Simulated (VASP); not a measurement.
# CoCN (R3m) in VASP: a series of runs

CoCN is run at these levels: PBE; tasks: single point.

Program: VASP 6.6.1. These are calculated values, not measurements. Logs are shortened: lines on timing, memory, paths and dates and some standing lists are left out, and cuts for length are marked.

## (1) The cell of the first run

Symmetry: R3m, No. 160, trigonal system. Conventional cell: a = 2.804 Å, b = 2.804 Å, c = 10.821 Å, α = 90.00°, β = 90.00°, γ = 120.00°. Within 2.6 Å of Co (site symmetry 3m) lie 3 N at 1.99 Å and 3 C at 2.00 Å. Within 1.7 Å of C (site symmetry 3m) lie 1 N at 1.27 Å. N (site symmetry 3m) has 1 C at 1.27 Å within 1.7 Å.

## (2) Single point, PBE

The input, INCAR:

```
PREC = Accurate
ENCUT = 600
EDIFF = 1E-6
ISMEAR = 0
SIGMA = 0.1
LREAL = False
LASPH = True
NELM = 120
ALGO = Normal
ISIF = 2
LWAVE = False
LCHARG = False
GGA = PE
NBANDS = 16
GGA_COMPAT = False
```

The input, KPOINTS:

```
regular mesh
0
Gamma
  2 2 2
```

The input, POSCAR:

```
CoCN
1.0
    1.4019882300      0.8094382820      3.6070378002
   -1.4019882300      0.8094382820      3.6070378002
    0.0000000000     -1.6188765640      3.6070378002
Co C N
1 1 1
Direct
    0.9974950000      0.9974950000      0.9974950000
    0.5551223300      0.5551223300      0.5551223300
    0.4381660000      0.4381660000      0.4381660000
```

Potentials or basis: VASP PAW PBE potentials, release 64 (Co, C, N).

On the command line:

```sh
cat potpaw_PBE.64/Co/POTCAR potpaw_PBE.64/C/POTCAR potpaw_PBE.64/N/POTCAR > POTCAR
mpirun -np 1 vasp_std > vasp.out
```

OUTCAR:

```text
PREC = Accurate
   ENCUT = 600
   EDIFF = 1E-6
   ISMEAR = 0
   LREAL = False
   LASPH = True
   NELM = 120
   ISIF = 2
   GGA = PE

 ion  position               nearest neighbor table
   1  0.997  0.997  0.997-   3 1.99   3 1.99   3 1.99   2 2.00   2 2.00   2 2.00
   2  0.555  0.555  0.555-   3 1.27   1 2.00   1 2.00   1 2.00
   3  0.438  0.438  0.438-   2 1.27   1 1.99   1 1.99   1 1.99

  LATTYP: Found a trigonal (rhomboedric) cell.
 ALAT       =     3.9536670347
 COS(alpha) =     0.7485112584

  Lattice vectors:

 A1 = (   1.4019882300,   0.8094382820,   3.6070378002)
 A2 = (  -1.4019882300,   0.8094382820,   3.6070378002)
 A3 = (   0.0000000000,  -1.6188765640,   3.6070378002)

Analysis of symmetry for initial positions (statically):
=====================================================================
 Subroutine PRICEL returns:
 Original cell was already a primitive cell.

 Routine SETGRP: Setting up the symmetry group for a
 trigonal (rhombohedral) supercell.

 Subroutine GETGRP returns: Found  6 space group operations
 (whereof  6 operations were pure point group operations)
 out of a pool of 12 trial point group operations.

The static configuration has the point symmetry C_3v.

Analysis of symmetry for dynamics (positions and initial velocities):
=====================================================================
 Subroutine PRICEL returns:
 Original cell was already a primitive cell.

 Routine SETGRP: Setting up the symmetry group for a
 trigonal (rhombohedral) supercell.

 Subroutine GETGRP returns: Found  6 space group operations
 (whereof  6 operations were pure point group operations)
 out of a pool of 12 trial point group operations.

The dynamic configuration has the point symmetry C_3v.

 Subroutine INISYM returns: Found  6 space group operations
 (whereof  6 operations are pure point group operations),
 and found     1 'primitive' translations

----------------------------------------------------------------------------------------

                                     Primitive cell

  volume of cell :      24.5601

  direct lattice vectors                    reciprocal lattice vectors
     1.401988230  0.809438282  3.607037800     0.356636375  0.205904107  0.092411932
    -1.401988230  0.809438282  3.607037800    -0.356636375  0.205904107  0.092411932
     0.000000000 -1.618876564  3.607037800     0.000000000 -0.411808214  0.092411932

  length of vectors
     3.953667035  3.953667035  3.953667035     0.422049725  0.422049725  0.422049725

  position of ions in fractional coordinates (direct lattice)
     0.997495000  0.997495000  0.997495000
     0.555122330  0.555122330  0.555122330
     0.438166000  0.438166000  0.438166000

  ion indices of the primitive-cell ions
   primitive index   ion index
                 1           1
                 2           2
                 3           3

----------------------------------------------------------------------------------------

 KPOINTS: regular mesh

Automatic generation of k-mesh.
 Grid dimensions read from file:
 generate k-points for:    2    2    2

 Generating k-lattice:

  Cartesian coordinates                     Fractional coordinates (reciprocal lattice)
     0.178318187  0.102952054  0.046205966     0.500000000  0.000000000 -0.000000000
    -0.178318187  0.102952054  0.046205966     0.000000000  0.500000000 -0.000000000
     0.000000000 -0.205904107  0.046205966    -0.000000000 -0.000000000  0.500000000

  Length of vectors
     0.211024863  0.211024863  0.211024863

  Shift w.r.t. Gamma in fractional coordinates (k-lattice)
     0.000000000  0.000000000  0.000000000

 Subroutine IBZKPT returns following result:
 ===========================================

 Found      4 irreducible k-points:

 Following reciprocal coordinates:
            Coordinates               Weight
  0.000000  0.000000  0.000000      1.000000
  0.500000  0.000000 -0.000000      3.000000
  0.500000  0.500000 -0.000000      3.000000
  0.500000  0.500000  0.500000      1.000000
   k-points           NKPTS =      4   k-points in BZ     NKDIM =      4   number of bands    NBANDS=     16
   number of dos      NEDOS =    301   number of ions     NIONS =      3
   total plane-waves  NPLWV =  32768
   dimension x,y,z NGX =    32 NGY =   32 NGZ =   32
   dimension x,y,z NGXF=    64 NGYF=   64 NGZF=   64
   ions per type =               1   1   1
   NGX,Y,Z   is equivalent  to a cutoff of  13.46, 13.46, 13.46 a.u.
   NGXF,Y,Z  is equivalent  to a cutoff of  26.91, 26.91, 26.91 a.u.
 SYSTEM =  unknown system
   PREC   = accura    normal or accurate (medium, high low for compatibility)
   ISTART =      0    job   : 0-new  1-cont  2-samecut
   ICHARG =      2    charge: 1-file 2-atom 10-const
   ISPIN  =      1    spin polarized calculation?
   LNONCOLLINEAR =      F non collinear calculations
   LSORBIT =      F    spin-orbit coupling
   LASPH  =      T    aspherical Exc in radial PAW
   ENCUT  =  600.0 eV  44.10 Ry    6.64 a.u.   7.90  7.90  7.90*2*pi/ulx,y,z
   NELM   =    120;   NELMIN=  2; NELMDL= -5     # of ELM steps
   EDIFF  = 0.1E-05   stopping-criterion for ELM
   LREAL  =      F    real-space projection
   EDIFFG = 0.1E-04   stopping-criterion for IOM
   NSW    =      0    number of steps for IOM
   IBRION =     -1    ionic relax: 0-MD 1-quasi-New 2-CG
   NFREE  =      0    steps in history (QN), initial steepest desc. (CG)
   ISIF   =      2    stress and relaxation
   ISYM   =      2    0-nonsym 1-usesym 2-fastsym
   POTIM  = 0.5000    time-step for ionic-motion
   TEBEG  =    0.0;   TEEND  =   0.0 temperature during run
   PSTRESS=    0.0 pullay stress
   NELECT =      18.0000    total number of electrons
   NUPDOWN=      -1.0000    fix difference up-down
   EMIN   =  10.00;   EMAX   =-10.00  energy-range for DOS
   EFERMI =   0.00;   METHOD = LEGACY
   ISMEAR =     0;   SIGMA  =   0.10  broadening in eV -4-tet -1-fermi 0-gaus
   EFERMI_NEDOS =   21; number of points for ismear=-14 and -15
   IALGO  =     38    algorithm
   IMIX   =      4    mixing-type and parameters
     AMIX     =   0.40;   BMIX     =  1.00
     AMIX_MAG =   1.60;   BMIX_MAG =  1.00
  volume/ion in A,a.u.               =       8.19        55.25
  Fermi-wavevector in a.u.,A,eV,Ry     =   1.476009  2.789252 29.641684  2.178602
  Thomas-Fermi vector in A             =   2.590588
   LORBIT       =      0    0 simple, 1 ext, 2 COOP (PROOUT), +10 PAW based schemes
   GGA     = PE    functional components
   LHFCALC =     F    Hartree Fock is set to
   AEXX    =    0.0000 exact exchange contribution
   IVDW    =     0    specifies the selected vdW correction
   LEPSILON=     F    determine dielectric tensor
   LRPA    =     F    only Hartree local field effects (RPA)
 non-spin polarized calculation
 Gauss-broadening in eV      SIGMA  =   0.10
  energy-cutoff  :      600.00
  volume of cell :       24.56
 maximum number of plane-waves:       834
 NGX is ok and might be reduce to    32
   NGX = 15   NGY = 15   NGZ = 15

 number of electron      18.0000001 magnetization

 Free energy of the ion-electron system (eV)
  ---------------------------------------------------
  ext. energy  EPLUGINS =         0.00000000
  ---------------------------------------------------
  free energy    TOTEN  =       -23.00929855 eV

  energy without entropy =      -23.00184088  energy(sigma->0) =      -23.00556972

 E-fermi :   8.4924     XC(G=0): -12.7288

 val. band max:        8.3606548391   @ k =   0.5000   0.0000  -0.0000
 cond. band min:       8.6241761366   @ k =   0.5000   0.5000  -0.0000
 fundamental gap:      0.2635212975
 Fermi energy:         8.4924122929

 k-point     1 :       0.0000    0.0000    0.0000
  band No.  band energies     occupation
      1     -11.3449      2.00000
      2      -1.0042      2.00000
      3      -0.1381      2.00000
      4       4.7578      2.00000
      5       4.7578      2.00000
      6       6.0557      2.00000
[... 8 lines left out ...]
     15      22.7933      0.00000
     16      27.0856      0.00000

 k-point     2 :       0.5000    0.0000   -0.0000
  band No.  band energies     occupation
      1      -9.7699      2.00000
      2      -1.3686      2.00000
      3      -0.0776      2.00000
      4       2.1459      2.00000
      5       3.0614      2.00000
      6       5.7913      2.00000
[... 8 lines left out ...]
     15      22.4657      0.00000
     16      23.5982      0.00000

 k-point     3 :       0.5000    0.5000   -0.0000
  band No.  band energies     occupation
      1      -9.8177      2.00000
      2      -1.0416      2.00000
      3       0.9248      2.00000
      4       1.6936      2.00000
      5       4.1338      2.00000
      6       4.2242      2.00000
[... 8 lines left out ...]
     15      23.5954      0.00000
     16      25.2092      0.00000

 k-point     4 :       0.5000    0.5000    0.5000
  band No.  band energies     occupation
      1     -10.8788      2.00000
      2      -4.2739      2.00000
      3       3.4125      2.00000
      4       3.4125      2.00000
      5       4.1703      2.00000
      6       6.0383      2.00000
[... 8 lines left out ...]
     15      23.8024      0.00000
     16      24.3888      0.00000

------------------------ aborting loop because EDIFF is reached ----------------------------------------

  FORCE on cell =-STRESS in cart. coord.  units (eV):
  Direction    XX          YY          ZZ          XY          YZ          ZX
  --------------------------------------------------------------------------------------
  -------------------------------------------------------------------------------------
  Total       -1.4052577     -1.4052577      3.5004839      0.0000000      0.0000000      0.0000000
  in kB      -91.6719605    -91.6719605    228.3539959      0.0000000      0.0000000      0.0000000
  external PRESSURE =      15.0033583 kB  Pullay stress =       0.0000000 kB

 VOLUME and BASIS-vectors are now :
 -----------------------------------------------------------------------------
  energy-cutoff  :      600.00
  volume of cell :       24.56
      direct lattice vectors                 reciprocal lattice vectors
     1.401988230  0.809438282  3.607037800     0.356636375  0.205904107  0.092411932
    -1.401988230  0.809438282  3.607037800    -0.356636375  0.205904107  0.092411932
     0.000000000 -1.618876564  3.607037800     0.000000000 -0.411808214  0.092411932

 POSITION                                       TOTAL-FORCE (eV/Angst)
 -----------------------------------------------------------------------------------
      0.00000      0.00000     10.79401         0.000000      0.000000      0.653656
      0.00000      0.00000      6.00704         0.000000      0.000000      1.769993
      0.00000      0.00000      4.74144         0.000000      0.000000     -2.423649
 -----------------------------------------------------------------------------------
    total drift:                                0.000000      0.000000      0.000072

  FREE ENERGIE OF THE ION-ELECTRON SYSTEM (eV)
  ---------------------------------------------------
  free  energy   TOTEN  =       -23.0092985532 eV

  energy  without entropy=      -23.0018408835  energy(sigma->0) =      -23.00556972
```

It took 8.2 s on 1 thread of Intel Xeon 6975P-C, shared host; peak memory 0.17 GiB.

What came out:

```
Free energy            : -23.0093 eV
Pressure               : 1.5 GPa
Largest force          : 2.424 eV/Å
Band gap on the k mesh : zero (band 9 reaches 8.92 eV, above the bottom of band 10 at 6.70 eV)
```

Forces on the atoms (eV/Å):
```
Co   0.000  0.000  0.654
C    0.000  0.000  1.770
N    0.000  0.000 -2.424
```

Stress tensor (GPa, compression positive):
```
-9.17  0.00  0.00
 0.00 -9.17  0.00
 0.00  0.00 22.84
```

Caveat: the k points lie up to 1.33 Å⁻¹ apart; the run has no spin polarisation; forces of over 1 eV/Å act on the atoms, so gaps and moduli don't describe the material at rest. With open d or f shells a metallic result of PBE can be an artefact of self-interaction; +U or a hybrid may open a gap.

## (3) Single point, PBE

INCAR: that of step 2 with these lines changed.

```diff
@@ -13,2 +13,3 @@
 GGA = PE
+ISYM = 0
 NBANDS = 16
```

The input, KPOINTS:

```
regular mesh
0
Gamma
  5 1 2
```

POSCAR is that of step 2.

Potentials or basis: VASP PAW PBE potentials, release 64 (Co, C, N).

On the command line:

```sh
cat potpaw_PBE.64/Co/POTCAR potpaw_PBE.64/C/POTCAR potpaw_PBE.64/N/POTCAR > POTCAR
mpirun -np 1 vasp_std > vasp.out
```

It took 9 s on 1 thread of Intel Xeon 6975P-C, shared host; peak memory 0.17 GiB.

It converged, with:

```
Free energy            : -23.2852 eV
Pressure               : 4.0 GPa
Largest force          : 0.750 eV/Å
Band gap on the k mesh : zero (band 9 reaches 8.37 eV, above the bottom of band 10 at 6.89 eV)
```

Forces in eV/Å, atoms in the order of the input:
```
Co   0.273 -0.157  0.339
C   -0.118  0.682 -0.288
N   -0.155 -0.525 -0.051
```

Stress tensor (GPa, compression positive):
```
-4.50 12.69  2.19
12.69 21.49 -3.19
 2.19 -3.19 -5.00
```

Levels at points of the mesh, in eV from the Fermi level:
| k point | band 7 | band 8 | band 9 | band 10 | band 11 | band 12 |
| --- | --- | --- | --- | --- | --- | --- |
| (0.00, 0.00, 0.00) | -1.93 | -1.44 | -1.30 | -1.17 | 6.69 | 6.73 |
| (0.00, 0.00, 0.50) | -0.54 | -0.24 | 0.31 | 0.85 | 1.97 | 2.87 |

Caveat: the k points lie up to 2.65 Å⁻¹ apart; the run has no spin polarisation.

## (4) Single point, PBE

The input, INCAR:

```
PREC     = Accurate       # precision mode
ENCUT    = 600            # plane-wave cutoff, eV
EDIFF    = 1E-6           # SCF threshold, eV
ISMEAR   = 0              # smearing method
SIGMA    = 0.1            # smearing width, eV
LREAL    = False          # projectors in reciprocal space
LASPH    = True           # aspherical terms in the spheres
NELM     = 120            # most SCF steps
ALGO     = Normal         # electronic algorithm
ISIF     = 2              # what is computed and relaxed
LWAVE    = False          # write WAVECAR
LCHARG   = False          # write CHGCAR
GGA      = PE             # functional
NBANDS   = 16             # bands
GGA_COMPAT= False
```

The input, KPOINTS:

```
regular mesh
0
Gamma
  3 3 3
```

POSCAR is that of step 3.

On the command line:

```sh
cat potpaw_PBE.64/Co/POTCAR potpaw_PBE.64/C/POTCAR potpaw_PBE.64/N/POTCAR > POTCAR
mpirun -np 1 vasp_std > vasp.out
```

Wall time 9.2 s (1 thread of Intel Xeon 6975P-C, shared host); peak memory 0.17 GiB.

It converged, with:

```
Free energy            : -23.2107 eV
Pressure               : 2.5 GPa
Largest force          : 0.748 eV/Å
Band gap on the k mesh : zero (band 9 reaches 8.33 eV, above the bottom of band 10 at 6.83 eV)
```

Forces in eV/Å, atoms in the order of the input:
```
Co   0.000  0.000 -0.249
C    0.000  0.000  0.748
N    0.000  0.000 -0.499
```

Stress tensor (GPa, compression positive):
```
-1.06  0.00  0.00
 0.00 -1.06  0.00
 0.00  0.00  9.60
```

Levels at points of the mesh, in eV from the Fermi level:
| k point | band 7 | band 8 | band 9 | band 10 | band 11 | band 12 |
| --- | --- | --- | --- | --- | --- | --- |
| (0.00, 0.00, 0.00) | -2.21 | -1.49 | -1.43 | -1.43 | 6.46 | 6.46 |

Caveat: the k points lie up to 0.88 Å⁻¹ apart; the run has no spin polarisation.

## (5) Single point, PBE

The input, INCAR:

```
SYSTEM = CoCN
PREC = Accurate
ENCUT = 600
EDIFF = 1E-6
ISMEAR = 0
SIGMA = 0.1
LREAL = .False.
LASPH = .True.
NELM = 120
ALGO = Normal
ISIF = 2
LWAVE = .False.
LCHARG = .True.
GGA = PE
LELF = .True.
LVHAR = .True.
NBANDS = 16
GGA_COMPAT = .False.
```

The input, KPOINTS:

```
Automatic mesh
0
Gamma
  3 3 3
  0 0 0
```

POSCAR is that of step 4.

On the command line:

```sh
cat potpaw_PBE.64/Co/POTCAR potpaw_PBE.64/C/POTCAR potpaw_PBE.64/N/POTCAR > POTCAR
mpirun -np 1 vasp_std > vasp.out
```

It took 8.9 s on 1 thread of Intel Xeon 6975P-C, shared host; peak memory 0.17 GiB.

The run converged. Its results:

```
Free energy            : -23.2107 eV
Pressure               : 2.5 GPa
Largest force          : 0.748 eV/Å
Band gap on the k mesh : zero (band 9 reaches 8.33 eV, above the bottom of band 10 at 6.83 eV)
```

Forces on the atoms (eV/Å):
```
Co   0.000  0.000 -0.249
C    0.000  0.000  0.748
N    0.000  0.000 -0.499
```

Stress tensor (GPa, compression positive):
```
-1.06  0.00  0.00
 0.00 -1.06  0.00
 0.00  0.00  9.60
```

Levels at points of the mesh, in eV from the Fermi level:
| k point | band 5 | band 6 | band 7 | band 8 | band 9 | band 10 | band 11 | band 12 | band 13 | band 14 |
| --- | --- | --- | --- | --- | --- | --- | --- | --- | --- | --- |
| (0.00, 0.00, 0.00) | -3.41 | -2.21 | -2.21 | -1.49 | -1.43 | -1.43 | 6.46 | 6.46 | 10.22 | 10.95 |

Caveat: the k points lie up to 0.88 Å⁻¹ apart; the run has no spin polarisation.

## (6) The runs side by side

```tsv
k mesh	gap on the mesh (eV)	pressure (GPa)	largest force (eV/Å)
2 × 2 × 2	none	1.5	2.42
5 × 1 × 2	none	4.0	0.75
3 × 3 × 3	none	2.5	0.75
```

Alike in all rows: task single point; level PBE; potentials or basis VASP PAW PBE potentials, release 64 (Co, C, N); no spin polarisation; cell as given; cutoff (eV) 600; smearing gaussian 0.1 eV.

Caveats: all runs use coarse meshes; the run has no spin polarisation; forces of over 1 eV/Å act on the atoms, so gaps and moduli don't describe the material at rest (some runs).

Total energies depend on the potentials used, so only differences within one code and one set of settings carry meaning.
